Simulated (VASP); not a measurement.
A run of VASP 6.6.1:

File INCAR:

```
PREC = Accurate
ENCUT = 400
EDIFF = 1E-6
ISMEAR = -1
SIGMA = 0.01
LREAL = Auto
LASPH = True
NELM = 120
ALGO = Normal
ISIF = 2
LWAVE = False
LCHARG = False
GGA = PE
NBANDS = 162
NELECT = 280.0
GGA_COMPAT = False
```

Contents of KPOINTS:

```
Automatic mesh
0
Gamma
  1 1 1
  0.25 0.25 0.25
```

POSCAR

```
Ga16As15
1.0
   -5.6649742000      5.6649742000     -5.6649742000
    5.6649742000      5.6649742000      5.6649742000
    5.6649742000     -5.6649742000     -5.6649742000
Ga As
16 15
Direct
   -0.0525496656     -0.0537588503     -0.0264424858
    0.0101329676      0.2614497344      0.7623390412
   -0.0026346104      0.4972448065      0.4995597332
   -0.0032126360      0.7412053174      0.2526660227
    0.2591491944      0.0099362324      0.7637323397
    0.2444825786      0.2440583048      0.5421686651
    0.2564669227      0.5353402139      0.2398115070
    0.2468142750      0.7603783085     -0.0039738928
    0.4972443652     -0.0014474029      0.5005832154
    0.5305497243      0.2541731788      0.2369776018
    0.5141587406      0.5124727664      0.0047246464
    0.4834978772      0.7438447822      0.7421642803
    0.7400393809     -0.0031527063      0.2521923224
    0.7624691389      0.2466303377     -0.0036643591
    0.7427598699      0.4837930242      0.7411693949
    0.7630418688      0.7623988826      0.5183509044
    0.0564735140      0.0577938201      0.8310501220
   -0.0092514102      0.2461866464      0.4999327270
    0.0047024045      0.4903080582      0.2504661892
   -0.0088471718      0.7296143555     -0.0019642631
    0.2460546952     -0.0094244030      0.5017841917
    0.2628377372      0.5164026166     -0.0068230673
    0.2400926204      0.7513513477      0.7448341954
    0.4888944596      0.0041742467      0.2503124374
    0.5171770244      0.2608803585     -0.0078655257
    0.5015466796      0.5020551550      0.7458562653
    0.5038573697      0.7506147160      0.5033292120
    0.7311635241     -0.0090205177     -0.0015573769
    0.7516645883      0.2413160152      0.7449695887
    0.7478264420      0.5014154345      0.5007807450
    0.7573155408      0.7576942716      0.2632487717
```

Potentials or basis: VASP PAW PBE potentials, release 64 (Ga_d, As).

Run with:

```sh
$ cat potpaw_PBE.64/Ga_d/POTCAR potpaw_PBE.64/As/POTCAR > POTCAR
$ mpirun -np 1 vasp_std > vasp.out
```

Hardware: 1 thread of Intel(R) Xeon(R) Processor (Emerald Rapids) (shared host).

Task: Estimate the wall time of this run.

Result: Wall time 3.7 min on 1 thread of Intel(R) Xeon(R) Processor (Emerald Rapids), with other jobs on the host, peak memory 0.56 GiB. Counts: scf iterations 18, k points 1.
